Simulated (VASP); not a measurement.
# TePb (zincblende type) (F-43m) in VASP: a series of runs

The runs below take TePb (zincblende type) through single point, with PBE.

Everything below comes from runs of VASP 6.6.1. Logs are shortened: lines on timing, memory, paths and dates and some standing lists are left out, and cuts for length are marked.

### 1 The cell of the first run

Symmetry: F-43m, No. 216, cubic system. The conventional cell has a = 6.827 Å, b = 6.827 Å, c = 6.827 Å, α = 90.00°, β = 90.00°, γ = 90.00°. Within 3.9 Å of Pb (site symmetry -43m) lie 4 Te at 2.96 Å. Within 3.9 Å of Te (site symmetry -43m) lie 4 Pb at 2.96 Å.

### 2 Single point, PBE

Input file INCAR:

```
SYSTEM = TePb
PREC     = Accurate       ! precision mode
ENCUT    = 520            ! plane-wave cutoff, eV
EDIFF    = 1E-6           ! SCF threshold, eV
ISMEAR   = -1             ! smearing method
SIGMA    = 0.1            ! smearing width, eV
LREAL    = .FALSE.        ! projectors in reciprocal space
LASPH    = .TRUE.         ! aspherical terms in the spheres
NELM     = 80             ! most SCF steps
ALGO     = Normal         ! electronic algorithm
ISIF     = 2              ! what is computed and relaxed
LWAVE    = .FALSE.        ! write WAVECAR
LCHARG   = .FALSE.        ! write CHGCAR
GGA      = PE             ! functional
NBANDS   = 17             ! bands
```

Input file KPOINTS:

```
Automatic mesh
0
G
  11 11 11
  0 0 0
```

Input file POSCAR:

```
TePb
1.0
    0.0000000000      3.4134276877      3.4134276877
    3.4134276877      0.0000000000      3.4134276877
    3.4134276877      3.4134276877      0.0000000000
Pb Te
1 1
Direct
    0.0000000000      0.0000000000      0.0000000000
    0.2500000000      0.2500000000      0.2500000000
```

Potentials or basis: VASP PAW PBE potentials, release 64 (Pb_d, Te).

Started as:

```console
$ cat potpaw_PBE.64/Pb_d/POTCAR potpaw_PBE.64/Te/POTCAR > POTCAR
$ mpirun -np 1 vasp_std > vasp.out
```

OUTCAR:

```text
SYSTEM = TePb
   PREC = Accurate
   ENCUT = 520
   EDIFF = 1E-6
   ISMEAR = -1
   LREAL = .FALSE.
   LASPH = .TRUE.
   NELM = 80
   ISIF = 2
   GGA = PE

 ion  position               nearest neighbor table
   1  0.000  0.000  0.000-   2 2.96   2 2.96   2 2.96   2 2.96
   2  0.250  0.250  0.250-   1 2.96   1 2.96   1 2.96   1 2.96

  LATTYP: Found a face centered cubic cell.
 ALAT       =     6.8268553754

  Lattice vectors:

 A1 = (   0.0000000000,   3.4134276877,   3.4134276877)
 A2 = (   3.4134276877,   0.0000000000,   3.4134276877)
 A3 = (   3.4134276877,   3.4134276877,   0.0000000000)

Analysis of symmetry for initial positions (statically):
=====================================================================
 Subroutine PRICEL returns:
 Original cell was already a primitive cell.

 Routine SETGRP: Setting up the symmetry group for a
 face centered cubic supercell.

 Subroutine GETGRP returns: Found 24 space group operations
 (whereof 24 operations were pure point group operations)
 out of a pool of 48 trial point group operations.

The static configuration has the point symmetry T_d .

Analysis of symmetry for dynamics (positions and initial velocities):
=====================================================================
 Subroutine PRICEL returns:
 Original cell was already a primitive cell.

 Routine SETGRP: Setting up the symmetry group for a
 face centered cubic supercell.

 Subroutine GETGRP returns: Found 24 space group operations
 (whereof 24 operations were pure point group operations)
 out of a pool of 48 trial point group operations.

The dynamic configuration has the point symmetry T_d .

 Subroutine INISYM returns: Found 24 space group operations
 (whereof 24 operations are pure point group operations),
 and found     1 'primitive' translations

----------------------------------------------------------------------------------------

                                     Primitive cell

  volume of cell :      79.5430

  direct lattice vectors                    reciprocal lattice vectors
     0.000000000  3.413427688  3.413427688    -0.146480326  0.146480326  0.146480326
     3.413427688  0.000000000  3.413427688     0.146480326 -0.146480326  0.146480326
     3.413427688  3.413427688  0.000000000     0.146480326  0.146480326 -0.146480326

  length of vectors
     4.827315730  4.827315730  4.827315730     0.253711367  0.253711367  0.253711367

  position of ions in fractional coordinates (direct lattice)
     0.000000000  0.000000000  0.000000000
     0.250000000  0.250000000  0.250000000

  ion indices of the primitive-cell ions
   primitive index   ion index
                 1           1
                 2           2

----------------------------------------------------------------------------------------

 KPOINTS: Automatic mesh

Automatic generation of k-mesh.
 Grid dimensions read from file:
 generate k-points for:   11   11   11

 Generating k-lattice:

  Cartesian coordinates                     Fractional coordinates (reciprocal lattice)
    -0.013316393  0.013316393  0.013316393     0.090909091  0.000000000  0.000000000
     0.013316393 -0.013316393  0.013316393     0.000000000  0.090909091  0.000000000
     0.013316393  0.013316393 -0.013316393     0.000000000  0.000000000  0.090909091

  Length of vectors
     0.023064670  0.023064670  0.023064670

  Shift w.r.t. Gamma in fractional coordinates (k-lattice)
     0.000000000  0.000000000  0.000000000

 Subroutine IBZKPT returns following result:
 ===========================================

 Found     56 irreducible k-points:

 Following reciprocal coordinates:
            Coordinates               Weight
  0.000000  0.000000  0.000000      1.000000
  0.090909  0.000000  0.000000      8.000000
  0.181818  0.000000  0.000000      8.000000
  0.272727  0.000000  0.000000      8.000000
  0.363636  0.000000  0.000000      8.000000
  0.454545  0.000000  0.000000      8.000000
[... 16 lines left out ...]
 -0.272727  0.181818  0.000000     24.000000
 -0.181818  0.181818  0.000000     12.000000
 [... further k-points ...]
   k-points           NKPTS =     56   k-points in BZ     NKDIM =     56   number of bands    NBANDS=     17
   number of dos      NEDOS =    301   number of ions     NIONS =      2
   total plane-waves  NPLWV =  46656
   dimension x,y,z NGX =    36 NGY =   36 NGZ =   36
   dimension x,y,z NGXF=    72 NGYF=   72 NGZF=   72
   ions per type =               1   1
   NGX,Y,Z   is equivalent  to a cutoff of  12.40, 12.40, 12.40 a.u.
   NGXF,Y,Z  is equivalent  to a cutoff of  24.80, 24.80, 24.80 a.u.
 SYSTEM =  TePb
   PREC   = accura    normal or accurate (medium, high low for compatibility)
   ISTART =      0    job   : 0-new  1-cont  2-samecut
   ICHARG =      2    charge: 1-file 2-atom 10-const
   ISPIN  =      1    spin polarized calculation?
   LNONCOLLINEAR =      F non collinear calculations
   LSORBIT =      F    spin-orbit coupling
   LASPH  =      T    aspherical Exc in radial PAW
   ENCUT  =  520.0 eV  38.22 Ry    6.18 a.u.   8.98  8.98  8.98*2*pi/ulx,y,z
   NELM   =     80;   NELMIN=  2; NELMDL= -5     # of ELM steps
   EDIFF  = 0.1E-05   stopping-criterion for ELM
   LREAL  =      F    real-space projection
   EDIFFG = 0.1E-04   stopping-criterion for IOM
   NSW    =      0    number of steps for IOM
   IBRION =     -1    ionic relax: 0-MD 1-quasi-New 2-CG
   NFREE  =      0    steps in history (QN), initial steepest desc. (CG)
   ISIF   =      2    stress and relaxation
   ISYM   =      2    0-nonsym 1-usesym 2-fastsym
   POTIM  = 0.5000    time-step for ionic-motion
   TEBEG  =    0.0;   TEEND  =   0.0 temperature during run
   PSTRESS=    0.0 pullay stress
   NELECT =      20.0000    total number of electrons
   NUPDOWN=      -1.0000    fix difference up-down
   EMIN   =  10.00;   EMAX   =-10.00  energy-range for DOS
   EFERMI =   0.00;   METHOD = LEGACY
   ISMEAR =    -1;   SIGMA  =   0.10  broadening in eV -4-tet -1-fermi 0-gaus
   EFERMI_NEDOS =   21; number of points for ismear=-14 and -15
   IALGO  =     38    algorithm
   IMIX   =      4    mixing-type and parameters
     AMIX     =   0.40;   BMIX     =  1.00
     AMIX_MAG =   1.60;   BMIX_MAG =  1.00
  volume/ion in A,a.u.               =      39.77       268.39
  Fermi-wavevector in a.u.,A,eV,Ry     =   1.033279  1.952614 14.526461  1.067665
  Thomas-Fermi vector in A             =   2.167518
   LORBIT       =      0    0 simple, 1 ext, 2 COOP (PROOUT), +10 PAW based schemes
   GGA     = PE    functional components
   LHFCALC =     F    Hartree Fock is set to
   AEXX    =    0.0000 exact exchange contribution
   IVDW    =     0    specifies the selected vdW correction
   LEPSILON=     F    determine dielectric tensor
   LRPA    =     F    only Hartree local field effects (RPA)
 non-spin polarized calculation
  energy-cutoff  :      520.00
  volume of cell :       79.54
 maximum number of plane-waves:      2162
   NGX = 17   NGY = 17   NGZ = 17

 number of electron      20.0000005 magnetization

 Free energy of the ion-electron system (eV)
  ---------------------------------------------------
  ext. energy  EPLUGINS =         0.00000000
  ---------------------------------------------------
  free energy    TOTEN  =        -6.73963242 eV

  energy without entropy =       -6.73038061  energy(sigma->0) =       -6.73500651

 E-fermi :   4.8379     XC(G=0):  -8.2680

 val. band max:        4.7055933365   @ k =  -0.2727   0.4545   0.1818
 cond. band min:       4.8563283915   @ k =   0.4545   0.4545   0.0000
 fundamental gap:      0.1507350550
 Fermi energy:         4.8378918337

 k-point     1 :       0.0000    0.0000    0.0000
  band No.  band energies     occupation
      1     -12.4764      2.00000
      2     -12.4764      2.00000
      3     -12.4764      2.00000
      4     -12.4171      2.00000
      5     -12.4171      2.00000
      6      -7.9630      2.00000
[... 9 lines left out ...]
     16      11.7578      0.00000
     17      12.5266      0.00000

 k-point     2 :       0.0909    0.0000    0.0000
  band No.  band energies     occupation
      1     -12.4787      2.00000
      2     -12.4754      2.00000
      3     -12.4754      2.00000
      4     -12.4172      2.00000
      5     -12.4172      2.00000
      6      -7.9034      2.00000
[... 9 lines left out ...]
     16      11.3516      0.00000
     17      12.2497      0.00000

 k-point     3 :       0.1818    0.0000    0.0000
  band No.  band energies     occupation
      1     -12.4848      2.00000
      2     -12.4728      2.00000
      3     -12.4728      2.00000
      4     -12.4171      2.00000
      5     -12.4171      2.00000
      6      -7.7311      2.00000
[... 9 lines left out ...]
     16      10.9882      0.00000
     17      11.9613      0.00000

 k-point     4 :       0.2727    0.0000    0.0000
  band No.  band energies     occupation
      1     -12.4928      2.00000
      2     -12.4696      2.00000
      3     -12.4696      2.00000
      4     -12.4168      2.00000
      5     -12.4168      2.00000
      6      -7.4702      2.00000
[... 9 lines left out ...]
     16      10.9823      0.00000
     17      12.4049      0.00000
[... 343 lines left out ...]
      1     -12.5077      2.00000
      2     -12.4630      2.00000
      3     -12.4626      2.00000
      4     -12.4170      2.00000
      5     -12.4166      2.00000
      6      -6.8425      2.00000
[... 9 lines left out ...]
     16      11.9293      0.00000
     17      13.1492      0.00000

 k-point    23 :      -0.2727    0.1818    0.0000
  band No.  band energies     occupation
      1     -12.5028      2.00000
      2     -12.4654      2.00000
      3     -12.4643      2.00000
      4     -12.4177      2.00000
      5     -12.4162      2.00000
      6      -7.0951      2.00000
[... 9 lines left out ...]
     16      12.0160      0.00000
     17      13.0057      0.00000

 k-point    24 :      -0.1818    0.1818    0.0000
  band No.  band energies     occupation
      1     -12.4963      2.00000
      2     -12.4688      2.00000
      3     -12.4666      2.00000
      4     -12.4182      2.00000
      5     -12.4160      2.00000
      6      -7.3767      2.00000
[... 9 lines left out ...]
     16      11.2608      0.00000
     17      13.2609      0.00000

 [... further k-points ...]

------------------------ aborting loop because EDIFF is reached ----------------------------------------

  FORCE on cell =-STRESS in cart. coord.  units (eV):
  Direction    XX          YY          ZZ          XY          YZ          ZX
  --------------------------------------------------------------------------------------
  -------------------------------------------------------------------------------------
  Total        4.0388214      4.0388214      4.0388214      0.0000000      0.0000000      0.0000000
  in kB       81.3510403     81.3510403     81.3510403      0.0000000      0.0000000      0.0000000
  external PRESSURE =      81.3510403 kB  Pullay stress =       0.0000000 kB

 VOLUME and BASIS-vectors are now :
 -----------------------------------------------------------------------------
  energy-cutoff  :      520.00
  volume of cell :       79.54
      direct lattice vectors                 reciprocal lattice vectors
     0.000000000  3.413427688  3.413427688    -0.146480326  0.146480326  0.146480326
     3.413427688  0.000000000  3.413427688     0.146480326 -0.146480326  0.146480326
     3.413427688  3.413427688  0.000000000     0.146480326  0.146480326 -0.146480326

 POSITION                                       TOTAL-FORCE (eV/Angst)
 -----------------------------------------------------------------------------------
      0.00000      0.00000      0.00000         0.000000      0.000000      0.000000
      1.70671      1.70671      1.70671        -0.000000     -0.000000     -0.000000
 -----------------------------------------------------------------------------------
    total drift:                                0.000000      0.000000      0.000000

  FREE ENERGIE OF THE ION-ELECTRON SYSTEM (eV)
  ---------------------------------------------------
  free  energy   TOTEN  =        -6.7396324184 eV

  energy  without entropy=       -6.7303806070  energy(sigma->0) =       -6.73500651
```

Run time: 65 s. Hardware: 1 thread of Intel Xeon Platinum 8259CL at 2.50GHz (Skylake/Cascade Lake), shared host; peak memory 0.24 GiB.

Results:

```
Free energy            : -6.7396 eV
Pressure               : 8.1 GPa
Band gap on the k mesh : 0.15 eV (least direct gap 1.01 eV)
```

Caveat: the cell stands under pressure; spin-orbit coupling is left out, which moves the levels of the heavy elements; an odd mesh through Γ misses points on the zone boundary, where band edges can lie.

### 3 Single point, PBE

Input file INCAR:

```
PREC = Accurate ; ENCUT = 520
EDIFF = 1E-7 ; ISMEAR = -1
SIGMA = 0.1 ; LREAL = False
LASPH = True ; NELM = 80
ALGO = Normal ; ISIF = 2
LWAVE = False ; LCHARG = False
GGA = PE ; NBANDS = 17
```

Input file KPOINTS:

```
Automatic mesh
0
Gamma
  11 11 11
```

POSCAR is that of step 2.

Potentials or basis: VASP PAW PBE potentials, release 64 (Pb_d, Te).

Started as:

```console
$ cat potpaw_PBE.64/Pb_d/POTCAR potpaw_PBE.64/Te/POTCAR > POTCAR
$ mpirun -np 1 vasp_std > vasp.out
```

Wall time 1.7 min (1 thread of Intel Xeon Platinum 8259CL at 2.50GHz (Skylake/Cascade Lake), shared host); peak memory 0.25 GiB.

The run converged. Its results:

| Item | Value |
| --- | --- |
| Free energy | -6.7396 eV |
| Pressure | 8.2 GPa |
| Band gap on the k mesh | 0.15 eV (least direct gap 1.01 eV) |

Levels at points of the mesh, in eV from the valence-band top:
| k point | band 8 | band 9 | band 10 | band 11 | band 12 | band 13 |
| --- | --- | --- | --- | --- | --- | --- |
| (0.00, 0.00, 0.00) | -1.96 | -1.96 | -1.96 | 1.27 | 1.27 | 1.27 |

Caveat: the cell stands under pressure; spin-orbit coupling is left out, which moves the levels of the heavy elements; an odd mesh through Γ misses points on the zone boundary, where band edges can lie.
